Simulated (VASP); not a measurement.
InP: elastic constants with LDA

InP:

```
In P
1.0
     0.00000    2.95198    2.95198
     2.95198    0.00000    2.95198
     2.95198    2.95198    0.00000
In P
1 1
Direct
  0.00000 0.00000 0.00000
  0.75000 0.75000 0.75000
```

* Program: VASP 6.6.1
* Task: elastic constants
* Functional: LDA
* Potentials or basis: VASP PAW LDA potentials, release 64 (In_d, P)
* Cutoff: 600 eV
* k mesh: 10 × 10 × 10
* Occupations: gaussian, width 0.01 eV
* Spin: no spin polarisation
* Dipole correction: no
* Ions in elastic constants: relaxed
* Further INCAR settings: ALGO = Normal; EDIFF = 1e-08; NBANDS = 16; IBRION = 6; POTIM = 0.015; NSW = 1; ISIF = 3

```yaml
Elastic_constants_C11_C12_C44: 89, 44, 44 GPa
Voigt_bulk_modulus: 59 GPa
Highest_phonon_frequency_at_Γ_LO-TO_splitting_left_out: 288 cm⁻¹
```

Phonon frequencies in cm⁻¹ (negative: imaginary):
```
              q point        frequencies
(0.000, 0.000, 0.000)  0 0 0 288 288 288
```

Elastic tensor in Voigt notation (GPa, in the Cartesian axes of the cell as first typed):
```
89 44 44  0  0  0
44 89 44  0  0  0
44 44 89  0  0  0
 0  0  0 44  0  0
 0  0  0  0 44  0
 0  0  0  0  0 44
```

Clamped-ion elastic tensor (GPa):
```
89 44 44  0  0  0
44 89 44  0  0  0
44 44 89  0  0  0
 0  0  0 64  0  0
 0  0  0  0 64  0
 0  0  0  0  0 64
```

Wall time 29 min on 1 thread of AMD EPYC 9R45 96-Core Processor (Zen 5), on a shared host, peak memory 0.51 GiB.

On the elastic constants: the cell is under a tension of 2.5 GPa (a pressure of −2.5 GPa), the mean of the first three numbers on OUTCAR's first "in kB" line. By convention, VASP's IBRION = 6 tables give the curvature of the energy in logarithmic strain, while the moduli and stability follow from the slopes of stress against strain. In a stressed cell the two differ by the pressure in the nine constants of the upper-left block (C11, C12, …, C33). So 2.5 GPa was taken from those nine, and the others, such as C44, are unchanged. That makes C11 89 GPa in place of 92, and the Voigt bulk modulus 59 GPa in place of 62.

Caveat: the cell is under stress, which shifts elastic constants.
